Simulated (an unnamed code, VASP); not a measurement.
CaZr3N2 in VASP and in the unnamed code

```xyz
6
Lattice="5.6516 0.0000 0.0000 -2.8258 4.8944 0.0000 0.0000 0.0000 3.2376" Properties=species:S:1:pos:R:3 pbc="T T T"
Ca    0.0000    0.0000    0.0000
Zr    2.8258    0.0000    1.6188
Zr    1.4129    2.4472    1.6188
Zr   -1.4129    2.4472    1.6188
N     0.0000    3.2629    0.0000
N     2.8258    1.6315    0.0000
```

Change from the starting cell: species swapped into the LaB2Rh3 type (P6/mmm, No. 191).

Alike in both runs: task relaxation of cell and atoms; functional PBE; k mesh 6 × 6 × 6; occupations gaussian, width 0.1 eV; no spin polarisation.

|  | VASP | unnamed code |
| --- | --- | --- |
| version | VASP 6.6.1 | unnamed code |
| potentials or method | VASP PAW PBE potentials, release 64 (Ca_sv, Zr_sv, N) | scalar-relativistic, plane waves, PAW |
| plane-wave cutoff (eV) | 600 | 420 |
| valence electrons in the cell | 56 | 56 |

|  | VASP | unnamed code | unnamed code less VASP |
| --- | --- | --- | --- |
| gap on the k mesh at the Fermi level, each at its own relaxed structure (eV) | none | none | - |
| relaxed volume (Å³/atom) | 17.03 | 16.97 | -0.052 |
| relaxed length of the cell vector where the two differ most in proportion (Å) | 6.132 | 6.125 | -0.0068 |

A gap of «none» marks a metal or a gap that the smearing closes.

Cost of the runs:

- unnamed code: 113 s of wall time on 1 thread of an Intel Xeon at 2.5 GHz (Skylake/Cascade Lake), started by `dft run input.yaml --threads 1 --pin off --max-ram 2560MiB --backend cpu --events-out ev --progress --plain --runs-dir out`.

Each time is that of a single run on a host shared with other jobs, which can slow it. The unnamed code's time covers its whole relaxation, of 7 steps. The unnamed code was a development build. These times show the scale of the cost.
